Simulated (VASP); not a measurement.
# V2SiN2 (P1) in VASP: single point with PBE

Aim: the single point of V2SiN2 with PBE.

Everything below comes from runs of VASP 6.6.1. Logs are shortened: lines on timing, memory, paths and dates and some standing lists are left out, and cuts for length are marked.

## Step 1: The cell of the first run

The typed cell holds 10 atoms: a = 4.277 Å, b = 4.313 Å, c = 6.861 Å, α = 84.27°, β = 85.67°, γ = 62.01°.

## Step 2: Single point, PBE

Input file INCAR:

```
SYSTEM = V2SiN2
  ALGO = Normal
  EDIFF = 1E-7
  ENCUT = 520
  GGA = PE
  ISIF = 2
  ISMEAR = 0
  LASPH = .True.
  LCHARG = .False.
  LREAL = .False.
  LWAVE = .False.
  NBANDS = 51
  NELM = 100
  PREC = Accurate
  SIGMA = 0.1
```

Input file KPOINTS:

```
k-points
0
Gamma
  4 4 4
  0 0 0
```

Input file POSCAR:

```
V2SiN2
1.0
    4.2773476528      0.0000000000      0.0000000000
    2.0236371419      3.8082689639      0.0000000000
    0.5179868646      0.5002624528      6.8234344758
V Si N
4 2 4
Direct
    0.7660302168      0.4562379225      0.9854521953
    0.4915954159      0.7550475742      0.4901175950
    0.2063175376      0.4571250925      0.2514555033
    0.3891287618      0.2184868396      0.7507149289
    0.9108077507      0.0820265502      0.3254614080
    0.0366103409      0.8977563675      0.7972066380
    0.6885700238      0.6500287622      0.2286163046
    0.7411038632      0.7117156262      0.7274070488
    0.2515334961      0.5187090966      0.9686051199
    0.5183025931      0.2528661687      0.4749632581
```

Potentials or basis: VASP PAW PBE potentials, release 64 (V_sv, Si, N).

On the command line:

```sh
$ cat potpaw_PBE.64/V_sv/POTCAR potpaw_PBE.64/Si/POTCAR potpaw_PBE.64/N/POTCAR > POTCAR
$ mpirun -np 1 vasp_std > vasp.out
```

OUTCAR:

```text
SYSTEM = V2SiN2
   EDIFF = 1E-7
   ENCUT = 520
   GGA = PE
   ISIF = 2
   ISMEAR = 0
   LASPH = .True.
   LREAL = .False.
   NELM = 100
   PREC = Accurate

 ion  position               nearest neighbor table
   1  0.766  0.456  0.985-   7 1.88   8 1.97   9 2.10   9 2.21   6 2.57   5 2.64   3 2.72   4 2.80
                             6 2.83   3 2.90   4 2.92
   2  0.492  0.755  0.490-   7 1.93   8 1.96  10 2.13  10 2.19   5 2.50   6 2.67   4 2.68   3 2.83
                             5 2.87   5 2.89
   3  0.206  0.457  0.251-   9 1.94  10 1.96   7 1.98   5 2.47   5 2.48   1 2.72   5 2.73   2 2.83
                             1 2.90
   4  0.389  0.218  0.751-  10 1.94   9 1.95   8 2.00   6 2.47   6 2.48   6 2.63   2 2.68   1 2.80
                             1 2.92
   5  0.911  0.082  0.325-  10 1.77   7 2.22   3 2.47   3 2.48   2 2.50   1 2.64   3 2.73   2 2.87
                             2 2.89
   6  0.037  0.898  0.797-   9 1.81   8 1.89   4 2.47   4 2.48   1 2.57   4 2.63   2 2.67   1 2.83

   7  0.689  0.650  0.229-   1 1.88   2 1.93   3 1.98   5 2.22
   8  0.741  0.712  0.727-   6 1.89   2 1.96   1 1.97   4 2.00
   9  0.252  0.519  0.969-   6 1.81   3 1.94   4 1.95   1 2.10   1 2.21
  10  0.518  0.253  0.475-   5 1.77   4 1.94   3 1.96   2 2.13   2 2.19

  LATTYP: Found a triclinic cell.
 ALAT       =     4.3125421486
 B/A-ratio  =     2.4281965962
 C/A-ratio  =     4.3263920024
 COS(alpha) =     0.0063421018
 COS(beta)  =     0.6432643180
 COS(gamma) =     0.7582585206

  Lattice vectors:

 A1 = (  -2.0236371419,  -3.8082689639,   0.0000000000)
 A2 = (  -3.5292874192,  -7.1162754750,   6.8234344758)
 A3 = (  -9.3605956658,  -8.6170628334, -13.6468689516)

Analysis of symmetry for initial positions (statically):
=====================================================================
 Subroutine PRICEL returns:
 Original cell was already a primitive cell.

 Routine SETGRP: Setting up the symmetry group for a
 triclinic supercell.

 Subroutine GETGRP returns: Found  1 space group operations
 (whereof  1 operations were pure point group operations)
 out of a pool of  2 trial point group operations.

The static configuration has the point symmetry C_1 .

Analysis of symmetry for dynamics (positions and initial velocities):
=====================================================================
 Subroutine PRICEL returns:
 Original cell was already a primitive cell.

 Routine SETGRP: Setting up the symmetry group for a
 triclinic supercell.

 Subroutine GETGRP returns: Found  1 space group operations
 (whereof  1 operations were pure point group operations)
 out of a pool of  2 trial point group operations.

The dynamic configuration has the point symmetry C_1 .

 Subroutine INISYM returns: Found  1 space group operations
 (whereof  1 operations are pure point group operations),
 and found     1 'primitive' translations

----------------------------------------------------------------------------------------

                                     Primitive cell

  volume of cell :     111.1489

  direct lattice vectors                    reciprocal lattice vectors
     4.277347653  0.000000000  0.000000000     0.233789741 -0.124231142 -0.008639614
     2.023637142  3.808268964  0.000000000     0.000000000  0.262586495 -0.019251619
     0.517986865  0.500262453  6.823434476     0.000000000  0.000000000  0.146553763

  length of vectors
     4.277347653  4.312542149  6.861328658     0.264888019  0.263291269  0.146553763

  position of ions in fractional coordinates (direct lattice)
     0.766030217  0.456237923  0.985452195
     0.491595416  0.755047574  0.490117595
     0.206317538  0.457125093  0.251455503
     0.389128762  0.218486840  0.750714929
     0.910807751  0.082026550  0.325461408
     0.036610341  0.897756368  0.797206638
     0.688570024  0.650028762  0.228616305
     0.741103863  0.711715626  0.727407049
     0.251533496  0.518709097  0.968605120
     0.518302593  0.252866169  0.474963258

  ion indices of the primitive-cell ions
   primitive index   ion index
                 1           1
                 2           2
                 3           3
                 4           4
                 5           5
                 6           6
                 7           7
                 8           8
                 9           9
                10          10

----------------------------------------------------------------------------------------

 KPOINTS: k-points

Automatic generation of k-mesh.
 Grid dimensions read from file:
 generate k-points for:    4    4    4

 Generating k-lattice:

  Cartesian coordinates                     Fractional coordinates (reciprocal lattice)
     0.058447435 -0.031057786 -0.002159903     0.250000000 -0.000000000 -0.000000000
     0.000000000  0.065646624 -0.004812905     0.000000000  0.250000000  0.000000000
     0.000000000  0.000000000  0.036638441     0.000000000  0.000000000  0.250000000

  Length of vectors
     0.066222005  0.065822817  0.036638441

  Shift w.r.t. Gamma in fractional coordinates (k-lattice)
     0.000000000  0.000000000  0.000000000

 Subroutine IBZKPT returns following result:
 ===========================================

 Found     36 irreducible k-points:

 Following reciprocal coordinates:
            Coordinates               Weight
  0.000000  0.000000  0.000000      1.000000
  0.250000  0.000000  0.000000      2.000000
  0.500000  0.000000  0.000000      1.000000
  0.000000  0.250000  0.000000      2.000000
  0.250000  0.250000  0.000000      2.000000
  0.500000  0.250000  0.000000      2.000000
[... 16 lines left out ...]
  0.000000 -0.250000  0.250000      2.000000
  0.250000 -0.250000  0.250000      2.000000
 [... further k-points ...]
   k-points           NKPTS =     36   k-points in BZ     NKDIM =     36   number of bands    NBANDS=     51
   number of dos      NEDOS =    301   number of ions     NIONS =     10
   total plane-waves  NPLWV =  55296
   dimension x,y,z NGX =    32 NGY =   32 NGZ =   54
   dimension x,y,z NGXF=    64 NGYF=   64 NGZF=  108
   ions per type =               4   2   4
   NGX,Y,Z   is equivalent  to a cutoff of  12.44, 12.34, 13.08 a.u.
   NGXF,Y,Z  is equivalent  to a cutoff of  24.87, 24.67, 26.17 a.u.
 SYSTEM =  V2SiN2
   PREC   = accura    normal or accurate (medium, high low for compatibility)
   ISTART =      0    job   : 0-new  1-cont  2-samecut
   ICHARG =      2    charge: 1-file 2-atom 10-const
   ISPIN  =      1    spin polarized calculation?
   LNONCOLLINEAR =      F non collinear calculations
   LSORBIT =      F    spin-orbit coupling
   LASPH  =      T    aspherical Exc in radial PAW
   ENCUT  =  520.0 eV  38.22 Ry    6.18 a.u.   7.95  8.02 12.76*2*pi/ulx,y,z
   NELM   =    100;   NELMIN=  2; NELMDL= -5     # of ELM steps
   EDIFF  = 0.1E-06   stopping-criterion for ELM
   LREAL  =      F    real-space projection
   EDIFFG = 0.1E-05   stopping-criterion for IOM
   NSW    =      0    number of steps for IOM
   IBRION =     -1    ionic relax: 0-MD 1-quasi-New 2-CG
   NFREE  =      0    steps in history (QN), initial steepest desc. (CG)
   ISIF   =      2    stress and relaxation
   ISYM   =      2    0-nonsym 1-usesym 2-fastsym
   POTIM  = 0.5000    time-step for ionic-motion
   TEBEG  =    0.0;   TEEND  =   0.0 temperature during run
   PSTRESS=    0.0 pullay stress
   NELECT =      80.0000    total number of electrons
   NUPDOWN=      -1.0000    fix difference up-down
   EMIN   =  10.00;   EMAX   =-10.00  energy-range for DOS
   EFERMI =   0.00;   METHOD = LEGACY
   ISMEAR =     0;   SIGMA  =   0.10  broadening in eV -4-tet -1-fermi 0-gaus
   EFERMI_NEDOS =   21; number of points for ismear=-14 and -15
   IALGO  =     38    algorithm
   IMIX   =      4    mixing-type and parameters
     AMIX     =   0.40;   BMIX     =  1.00
     AMIX_MAG =   1.60;   BMIX_MAG =  1.00
  volume/ion in A,a.u.               =      11.11        75.01
  Fermi-wavevector in a.u.,A,eV,Ry     =   1.467134  2.772481 29.286295  2.152482
  Thomas-Fermi vector in A             =   2.582788
   LORBIT       =      0    0 simple, 1 ext, 2 COOP (PROOUT), +10 PAW based schemes
   GGA     = PE    functional components
   LHFCALC =     F    Hartree Fock is set to
   AEXX    =    0.0000 exact exchange contribution
   IVDW    =     0    specifies the selected vdW correction
   LEPSILON=     F    determine dielectric tensor
   LRPA    =     F    only Hartree local field effects (RPA)
 non-spin polarized calculation
 Gauss-broadening in eV      SIGMA  =   0.10
  energy-cutoff  :      520.00
  volume of cell :      111.15
 maximum number of plane-waves:      3020
   NGX = 15   NGY = 17   NGZ = 25

 number of electron      79.9999988 magnetization

 Free energy of the ion-electron system (eV)
  ---------------------------------------------------
  ext. energy  EPLUGINS =         0.00000000
  ---------------------------------------------------
  free energy    TOTEN  =       -84.36797672 eV

  energy without entropy =      -84.34372903  energy(sigma->0) =      -84.35585288

 E-fermi :   9.1203     XC(G=0): -12.0898

 val. band max:        9.1106785680   @ k =   0.2500   0.0000   0.2500
 cond. band min:       9.1211048962   @ k =   0.0000   0.5000   0.0000
 fundamental gap:      0.0104263282
 Fermi energy:         9.1202858824

 k-point     1 :       0.0000    0.0000    0.0000
  band No.  band energies     occupation
      1     -55.5387      2.00000
      2     -55.4361      2.00000
      3     -55.4217      2.00000
      4     -55.3578      2.00000
      5     -29.5753      2.00000
      6     -29.5213      2.00000
[... 43 lines left out ...]
     50      11.4787      0.00000
     51      11.9323      0.00000
[... 1240 lines left out ...]
     50      11.7544      0.00000
     51      12.2044      0.00000

 [... further k-points ...]

------------------------ aborting loop because EDIFF is reached ----------------------------------------

  FORCE on cell =-STRESS in cart. coord.  units (eV):
  Direction    XX          YY          ZZ          XY          YZ          ZX
  --------------------------------------------------------------------------------------
  -------------------------------------------------------------------------------------
  Total        0.9596767      1.4379537      1.4592506     -0.5260240     -0.1241438     -0.2486645
  in kB       13.8334445     20.7276610     21.0346495     -7.5824743     -1.7894952     -3.5844220
  external PRESSURE =      18.5319183 kB  Pullay stress =       0.0000000 kB

 VOLUME and BASIS-vectors are now :
 -----------------------------------------------------------------------------
  energy-cutoff  :      520.00
  volume of cell :      111.15
      direct lattice vectors                 reciprocal lattice vectors
     4.277347653  0.000000000  0.000000000     0.233789741 -0.124231142 -0.008639614
     2.023637142  3.808268964  0.000000000     0.000000000  0.262586495 -0.019251619
     0.517986865  0.500262453  6.823434476     0.000000000  0.000000000  0.146553763

 POSITION                                       TOTAL-FORCE (eV/Angst)
 -----------------------------------------------------------------------------------
      4.71029      2.23046      6.72417        -0.066856      0.046761     -0.175821
      3.88454      3.12061      3.34429        -0.086744     -0.010477      0.005985
      1.93780      1.86665      1.71579         0.187558      0.198816      0.053658
      2.49544      1.20761      5.12245        -0.049762     -0.001218      0.153688
      4.23042      0.47520      2.22076         0.051520      0.028601     -0.202189
      2.38627      3.81771      5.43969         0.124435     -0.098635      0.061664
      4.37910      2.58985      1.55995        -0.255514     -0.112932      0.054795
      4.98700      3.07430      4.96341         0.085207     -0.048970     -0.076744
      2.62730      2.45994      6.60921         0.024710     -0.049805      0.208555
      2.97469      1.20059      3.24088        -0.014554      0.047860     -0.083591
 -----------------------------------------------------------------------------------
    total drift:                                0.000177      0.000766      0.001253

  FREE ENERGIE OF THE ION-ELECTRON SYSTEM (eV)
  ---------------------------------------------------
  free  energy   TOTEN  =       -84.3679767228 eV

  energy  without entropy=      -84.3437290344  energy(sigma->0) =      -84.35585288
```

It took 7.9 min on 1 thread of Intel Xeon 8259CL, shared host; peak memory 0.32 GiB.

What came out:

```yaml
Free_energy: -84.3680 eV
Pressure: 1.9 GPa
Largest_force: 0.285 eV/Å
Band_gap_on_the_k_mesh: zero (bands 40 and 41 overlap by 0.11 eV)
```

Forces on the atoms (eV/Å):
```
V   -0.067  0.047 -0.176
V   -0.087 -0.010  0.006
V    0.188  0.199  0.054
V   -0.050 -0.001  0.154
Si   0.052  0.029 -0.202
Si   0.124 -0.099  0.062
N   -0.256 -0.113  0.055
N    0.085 -0.049 -0.077
N    0.025 -0.050  0.209
N   -0.015  0.048 -0.084
```

Stress tensor (GPa, compression positive):
```
 1.38 -0.76 -0.36
-0.76  2.07 -0.18
-0.36 -0.18  2.10
```

Caveat: the k points lie up to 0.42 Å⁻¹ apart; the run has no spin polarisation. With open d or f shells a metallic result of PBE can be an artefact of self-interaction; +U or a hybrid may open a gap.
